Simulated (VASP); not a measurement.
Set up this calculation in VASP 6.6.1, as the native input.

- Task: single point
- Functional: PBE
- Potentials or basis: VASP PAW PBE potentials, release 64 (Ta_pv)
- Cutoff: 520 eV
- k mesh: 13 × 13 × 13
- Occupations: fermi-dirac, width 0.03 eV
- Spin: no spin polarisation
- Dipole correction: no
- Further INCAR settings: ALGO = Normal; EDIFF = 1e-07; NBANDS = 12

The structure of Ta lies in POSCAR:

```
Ta
1.0
    2.7778048084      0.0000000000      0.0000000000
    0.0000000000      2.7778048084      0.0000000000
    0.0000000000      0.0000000000      2.7778048084
Ta
1
Direct
    0.0000000000      0.0000000000      0.0000000000
```

This cell differs from its parent crystal: volume scaled by 1.04.

One way to write it, as run:

INCAR

```
SYSTEM = Ta
PREC = Accurate ; ENCUT = 520
EDIFF = 1E-7 ; ISMEAR = -1
SIGMA = 0.03 ; LREAL = .FALSE.
LASPH = .TRUE. ; NELM = 80
ALGO = Normal ; ISIF = 2
LWAVE = .FALSE. ; LCHARG = .TRUE.
GGA = PE ; LELF = .TRUE.
LVHAR = .TRUE. ; NBANDS = 12
```

KPOINTS

```
Automatic mesh
0
G
  13 13 13
  0 0 0
```

Potentials or basis: VASP PAW PBE potentials, release 64 (Ta_pv).

Run with:

```sh
$ cat potpaw_PBE.64/Ta_pv/POTCAR > POTCAR
$ mpirun -np 1 vasp_std > vasp.out
```

Results of the run:

```yaml
Pressure: -5.2 GPa
```

Wall time 11 s on 1 thread of Intel(R) Xeon(R) Platinum 8488C (Sapphire Rapids) (shared host), peak memory 0.15 GiB.
